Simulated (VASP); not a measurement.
# ZrSi7 in VASP: notebook

The runs below take ZrSi7 through single point, with PBE.

Program: VASP 6.6.1. These are calculated values, not measurements. Logs are shortened: lines on timing, memory, paths and dates and some standing lists are left out, and cuts for length are marked.

## Step 1: The cell of the first run

It takes space group Fm-3m (No. 225, cubic). The conventional cell has a = 7.896 Å, b = 7.896 Å, c = 7.896 Å, α = 90.00°, β = 90.00°, γ = 90.00°. Zr (site symmetry m-3m) has 12 Si at 2.79 Å within 3.7 Å. Si (site symmetry m-3m) has 12 Si at 2.79 Å within 3.7 Å. Si (site symmetry mmm) has 2 Zr at 2.79 Å and 10 Si at 2.79 Å within 3.7 Å.

The cell was generated, and may not be a known phase.

## Step 2: Single point, PBE

INCAR reads:

```
SYSTEM = ZrSi7
ALGO = Normal
EDIFF = 1E-6
ENCUT = 500
GGA = PE
GGA_COMPAT = .False.
ISIF = 2
ISMEAR = 0
LASPH = .True.
LCHARG = .False.
LREAL = .False.
LWAVE = .False.
NBANDS = 30
NELM = 120
PREC = Accurate
SIGMA = 0.2
```

KPOINTS reads:

```
k-points
0
Gamma
  4 4 4
  0 0 0
```

POSCAR reads:

```
ZrSi7
1.0
    0.0000000000      3.9480906873      3.9480906873
    3.9480906873      0.0000000000      3.9480906873
    3.9480906873      3.9480906873      0.0000000000
Zr Si
1 7
Direct
    0.5000000000      0.5000000000      0.5000000000
    0.0000000000      0.0000000000      0.0000000000
    0.0000000000      0.5000000000      0.0000000000
    0.5000000000      0.0000000000      0.0000000000
    0.0000000000      0.5000000000      0.5000000000
    0.5000000000      0.0000000000      0.5000000000
    0.0000000000      0.0000000000      0.5000000000
    0.5000000000      0.5000000000      0.0000000000
```

Potentials or basis: VASP PAW PBE potentials, release 64 (Zr_sv, Si).

The run is started by

```
cat potpaw_PBE.64/Zr_sv/POTCAR potpaw_PBE.64/Si/POTCAR > POTCAR
mpirun -np 1 vasp_std > vasp.out
```

OUTCAR:

```text
SYSTEM = ZrSi7
   EDIFF = 1E-6
   ENCUT = 500
   GGA = PE
   ISIF = 2
   ISMEAR = 0
   LASPH = .True.
   LREAL = .False.
   NELM = 120
   PREC = Accurate

 ion  position               nearest neighbor table
   1  0.500  0.500  0.500-   5 2.79   6 2.79   8 2.79   3 2.79   4 2.79   8 2.79   4 2.79   6 2.79
                             7 2.79   3 2.79   5 2.79   7 2.79
   2  0.000  0.000  0.000-   3 2.79   4 2.79   7 2.79   5 2.79   6 2.79   7 2.79   3 2.79   5 2.79
                             8 2.79   4 2.79   6 2.79   8 2.79
   3  0.000  0.500  0.000-   2 2.79   5 2.79   8 2.79   1 2.79   5 2.79   7 2.79   2 2.79   4 2.79
                             7 2.79   1 2.79   4 2.79   8 2.79
   4  0.500  0.000  0.000-   2 2.79   6 2.79   8 2.79   1 2.79   6 2.79   7 2.79   1 2.79   3 2.79
                             8 2.79   2 2.79   3 2.79   7 2.79
   5  0.000  0.500  0.500-   1 2.79   3 2.79   7 2.79   2 2.79   3 2.79   8 2.79   2 2.79   6 2.79
                             7 2.79   1 2.79   6 2.79   8 2.79
   6  0.500  0.000  0.500-   1 2.79   4 2.79   7 2.79   2 2.79   4 2.79   8 2.79   1 2.79   5 2.79
                             8 2.79   2 2.79   5 2.79   7 2.79
   7  0.000  0.000  0.500-   2 2.79   5 2.79   6 2.79   2 2.79   3 2.79   4 2.79   1 2.79   3 2.79
                             5 2.79   1 2.79   4 2.79   6 2.79
   8  0.500  0.500  0.000-   1 2.79   3 2.79   4 2.79   1 2.79   5 2.79   6 2.79   2 2.79   4 2.79
                             6 2.79   2 2.79   3 2.79   5 2.79

  LATTYP: Found a face centered cubic cell.
 ALAT       =     7.8961813746

  Lattice vectors:

 A1 = (   0.0000000000,   3.9480906873,   3.9480906873)
 A2 = (   3.9480906873,   0.0000000000,   3.9480906873)
 A3 = (   3.9480906873,   3.9480906873,   0.0000000000)

Analysis of symmetry for initial positions (statically):
=====================================================================
 Subroutine PRICEL returns:
 Original cell was already a primitive cell.

 Routine SETGRP: Setting up the symmetry group for a
 face centered cubic supercell.

 Subroutine GETGRP returns: Found 48 space group operations
 (whereof 48 operations were pure point group operations)
 out of a pool of 48 trial point group operations.

The static configuration has the point symmetry O_h .

Analysis of symmetry for dynamics (positions and initial velocities):
=====================================================================
 Subroutine PRICEL returns:
 Original cell was already a primitive cell.

 Routine SETGRP: Setting up the symmetry group for a
 face centered cubic supercell.

[... 107 lines left out ...]
   POTIM  = 0.5000    time-step for ionic-motion
   TEBEG  =    0.0;   TEEND  =   0.0 temperature during run
   PSTRESS=    0.0 pullay stress
   NELECT =      40.0000    total number of electrons
   NUPDOWN=      -1.0000    fix difference up-down
   EMIN   =  10.00;   EMAX   =-10.00  energy-range for DOS
   EFERMI =   0.00;   METHOD = LEGACY
   ISMEAR =     0;   SIGMA  =   0.20  broadening in eV -4-tet -1-fermi 0-gaus
   EFERMI_NEDOS =   21; number of points for ismear=-14 and -15
   IALGO  =     38    algorithm
   IMIX   =      4    mixing-type and parameters
     AMIX     =   0.40;   BMIX     =  1.00
     AMIX_MAG =   1.60;   BMIX_MAG =  1.00
  volume/ion in A,a.u.               =      15.39       103.82
  Fermi-wavevector in a.u.,A,eV,Ry     =   1.125549  2.126979 17.236682  1.266860
  Thomas-Fermi vector in A             =   2.262226
   LORBIT       =      0    0 simple, 1 ext, 2 COOP (PROOUT), +10 PAW based schemes
   GGA     = PE    functional components
   LHFCALC =     F    Hartree Fock is set to
   AEXX    =    0.0000 exact exchange contribution
   IVDW    =     0    specifies the selected vdW correction
   LEPSILON=     F    determine dielectric tensor
   LRPA    =     F    only Hartree local field effects (RPA)
 non-spin polarized calculation
 Gauss-broadening in eV      SIGMA  =   0.20
  energy-cutoff  :      500.00
  volume of cell :      123.08
 maximum number of plane-waves:      3156
 NGX is ok and might be reduce to    42
   NGX = 21   NGY = 21   NGZ = 21

 number of electron      39.9999997 magnetization

 Free energy of the ion-electron system (eV)
  ---------------------------------------------------
  ext. energy  EPLUGINS =         0.00000000
  ---------------------------------------------------
  free energy    TOTEN  =       -45.29333000 eV

  energy without entropy =      -45.23790212  energy(sigma->0) =      -45.26561606

 E-fermi :  10.0118     XC(G=0): -11.2271

 val. band max:       10.0051500013   @ k =   0.2500   0.2500   0.0000
 cond. band min:      10.2783543604   @ k =   0.5000   0.0000   0.0000
 fundamental gap:      0.2732043591
 Fermi energy:        10.0117641641

 k-point     1 :       0.0000    0.0000    0.0000
  band No.  band energies     occupation
      1     -38.5733      2.00000
      2     -16.7549      2.00000
      3     -16.7549      2.00000
      4     -16.7549      2.00000
      5      -3.4302      2.00000
      6       2.2264      2.00000
[... 253 lines left out ...]
     29      13.6487      0.00000
     30      14.1160      0.00000

------------------------ aborting loop because EDIFF is reached ----------------------------------------

  FORCE on cell =-STRESS in cart. coord.  units (eV):
  Direction    XX          YY          ZZ          XY          YZ          ZX
  --------------------------------------------------------------------------------------
  -------------------------------------------------------------------------------------
  Total       -0.2099237     -0.2099237     -0.2099237     -0.0000000     -0.0000000      0.0000000
  in kB       -2.7326285     -2.7326285     -2.7326285     -0.0000000     -0.0000000      0.0000000
  external PRESSURE =      -2.7326285 kB  Pullay stress =       0.0000000 kB

 VOLUME and BASIS-vectors are now :
 -----------------------------------------------------------------------------
  energy-cutoff  :      500.00
  volume of cell :      123.08
      direct lattice vectors                 reciprocal lattice vectors
     0.000000000  3.948090687  3.948090687    -0.126643494  0.126643494  0.126643494
     3.948090687  0.000000000  3.948090687     0.126643494 -0.126643494  0.126643494
     3.948090687  3.948090687  0.000000000     0.126643494  0.126643494 -0.126643494

 POSITION                                       TOTAL-FORCE (eV/Angst)
 -----------------------------------------------------------------------------------
      3.94809      3.94809      3.94809         0.000000      0.000000      0.000000
      0.00000      0.00000      0.00000        -0.000000     -0.000000     -0.000000
      1.97405      0.00000      1.97405        -0.000000     -0.000000     -0.000000
      0.00000      1.97405      1.97405        -0.000000      0.000000     -0.000000
      3.94809      1.97405      1.97405        -0.000000     -0.000000      0.000000
      1.97405      3.94809      1.97405         0.000000     -0.000000      0.000000
      1.97405      1.97405      0.00000        -0.000000     -0.000000     -0.000000
      1.97405      1.97405      3.94809         0.000000     -0.000000     -0.000000
 -----------------------------------------------------------------------------------
    total drift:                               -0.000000     -0.000000     -0.000000

  FREE ENERGIE OF THE ION-ELECTRON SYSTEM (eV)
  ---------------------------------------------------
  free  energy   TOTEN  =       -45.2933300027 eV

  energy  without entropy=      -45.2379021227  energy(sigma->0) =      -45.26561606
```

Run time: 25 s. Hardware: 1 thread of Intel Xeon 8481C, shared host; peak memory 0.25 GiB.

What came out:

```
Free energy            : -45.2933 eV
Pressure               : -0.3 GPa
Band gap on the k mesh : zero (bands 20 and 21 overlap by 2.28 eV)
```

Levels at points of the mesh, in eV from the Fermi level:
```tsv
k point	band 18	band 19	band 20	band 21	band 22	band 23
(0.00, 0.00, 0.00)	-3.86	0.94	1.52	1.52	1.52	2.77
(0.50, 0.00, 0.00)	-1.34	-0.22	-0.22	0.27	1.20	1.40
(0.50, 0.50, 0.00)	-1.48	-1.48	-1.22	-0.77	-0.47	0.86
```

## Step 3: Single point, PBE

This run uses another cell than the first one, of 15.46 Å³/atom.

INCAR reads:

```
ALGO = Normal ; EDIFF = 1E-6
ENCUT = 500 ; GGA = PE
GGA_COMPAT = False ; ISIF = 2
ISMEAR = 0 ; LASPH = True
LCHARG = False ; LREAL = False
LWAVE = False ; NBANDS = 30
NELM = 120 ; PREC = Accurate
SIGMA = 0.2
```

KPOINTS reads:

```
k-points
0
Gamma
  4 4 4
```

POSCAR reads:

```
ZrSi7
1.0
    0.0000000000      3.9542277545      3.9542277545
    3.9542277545      0.0000000000      3.9542277545
    3.9542277545      3.9542277545      0.0000000000
Zr Si
1 7
Direct
    0.2500000000      0.2500000000      0.2500000000
    0.7499962780      0.2500037220      0.2500037220
    0.2500037220      0.7499962780      0.7499962780
    0.2500037220      0.7499962780      0.2500037220
    0.7499962780      0.2500037220      0.7499962780
    0.2500037220      0.2500037220      0.7499962780
    0.7499962780      0.7499962780      0.2500037220
    0.7500000000      0.7500000000      0.7500000000
```

Potentials or basis: VASP PAW PBE potentials, release 64 (Zr_sv, Si).

The run is started by

```
cat potpaw_PBE.64/Zr_sv/POTCAR potpaw_PBE.64/Si/POTCAR > POTCAR
mpirun -np 1 vasp_std > vasp.out
```

Run time: 27 s. Hardware: 1 thread of Intel Xeon 8481C, shared host; peak memory 0.25 GiB.

Results (log left out):

| Item | Value |
| --- | --- |
| Free energy | -45.2916 eV |
| Pressure | -0.7 GPa |
| Band gap on the k mesh | zero (bands 20 and 21 overlap by 2.27 eV) |

Levels at points of the mesh, in eV from the Fermi level:
| k point | band 18 | band 19 | band 20 | band 21 | band 22 | band 23 |
| --- | --- | --- | --- | --- | --- | --- |
| (0.00, 0.00, 0.00) | -3.85 | 0.94 | 1.51 | 1.51 | 1.51 | 2.75 |
| (0.50, 0.00, 0.00) | -1.33 | -0.22 | -0.22 | 0.27 | 1.19 | 1.39 |
| (0.50, 0.50, 0.00) | -1.47 | -1.47 | -1.20 | -0.76 | -0.47 | 0.85 |

## Step 4: Single point, PBE

This run uses another cell than the first one, of 15.32 Å³/atom.

INCAR reads:

```
SYSTEM = ZrSi7
PREC = Accurate
ENCUT = 500
EDIFF = 1E-6
ISMEAR = 0
SIGMA = 0.2
LREAL = .FALSE.
LASPH = .TRUE.
NELM = 120
ALGO = Normal
ISIF = 2
LWAVE = .FALSE.
LCHARG = .FALSE.
GGA = PE
NBANDS = 30
GGA_COMPAT = .FALSE.
```

KPOINTS reads:

```
Automatic mesh
0
G
  4 4 4
  0 0 0
```

POSCAR reads:

```
ZrSi7
1.0
   -2.7940216130      2.7940216130      3.9258909878
    2.7940216130     -2.7940216130      3.9258909878
    2.7940216130      2.7940216130     -3.9258909878
Zr Si
1 7
Direct
    0.2353655431      0.2353655431      0.0000000000
    0.2343828778      0.2343828778      0.4996779094
    0.7347049683      0.7347049683      0.5003220906
    0.2343828778      0.7347049683      0.0000000000
    0.7347049683      0.2343828778      0.0000000000
    0.7351610311      0.2351610311      0.5000000000
    0.2351610311      0.7351610311      0.5000000000
    0.7354958625      0.7354958625      0.0000000000
```

The run is started by

```
cat potpaw_PBE.64/Zr_sv/POTCAR potpaw_PBE.64/Si/POTCAR > POTCAR
mpirun -np 1 vasp_std > vasp.out
```

Run time: 62 s. Hardware: 1 thread of Intel Xeon 8481C, shared host; peak memory 0.26 GiB.

The run converged. Its results:

- Free energy: -45.2924 eV
- Pressure: 0.1 GPa
- Largest force: 0.046 eV/Å
- Band gap on the k mesh: zero (bands 20 and 21 overlap by 2.28 eV)

Forces on the atoms (eV/Å):
```
Zr   0.000  0.000 -0.046
Si  -0.003 -0.003  0.024
Si   0.003  0.003  0.024
Si   0.003 -0.003  0.024
Si  -0.003  0.003  0.024
Si   0.000  0.000 -0.015
Si   0.000  0.000 -0.015
Si   0.000  0.000 -0.020
```

Stress tensor (GPa, compression positive):
```
-0.03  0.00  0.00
 0.00 -0.03  0.00
 0.00  0.00  0.46
```

Levels at points of the mesh, in eV from the Fermi level:
| k point | band 16 | band 17 | band 18 | band 19 | band 20 | band 21 | band 22 | band 23 | band 24 | band 25 |
| --- | --- | --- | --- | --- | --- | --- | --- | --- | --- | --- |
| (0.00, 0.00, 0.00) | -3.90 | -3.90 | -3.82 | 0.94 | 1.49 | 1.53 | 1.53 | 2.77 | 2.77 | 2.78 |
| (0.50, 0.00, 0.00) | -2.11 | -2.10 | -1.34 | -0.26 | -0.17 | 0.27 | 1.20 | 1.35 | 1.46 | 2.50 |
| (0.50, 0.50, 0.00) | -1.92 | -1.85 | -1.51 | -1.51 | -1.22 | -0.79 | -0.51 | 0.85 | 0.86 | 2.31 |
| (0.50, 0.50, 0.50) | -1.89 | -1.89 | -1.46 | -1.46 | -1.25 | -0.74 | -0.39 | 0.92 | 0.92 | 2.32 |

## Step 5: Overview

```csv
cell,gap on the mesh (eV),pressure (GPa)
"a = 5.583 Å, angles 60.0°, 8 atoms, atomic positions A",none,-0.3
"a = 5.592 Å, angles 60.0°, 8 atoms, atomic positions A",none,-0.7
"a = 5.570 Å, angles 119.8, 119.8, 90.4°, 8 atoms, atomic positions B",none,0.1
```

Alike in all rows: task single point; level PBE; potentials or basis VASP PAW PBE potentials, release 64 (Zr_sv, Si); no spin polarisation; k mesh 4 × 4 × 4; cutoff (eV) 500; smearing gaussian 0.2 eV.

Total energies depend on the potentials used, so only differences within one code and one set of settings carry meaning.

The gap in the log of VASP goes by the Fermi energy; the results here count the filled bands.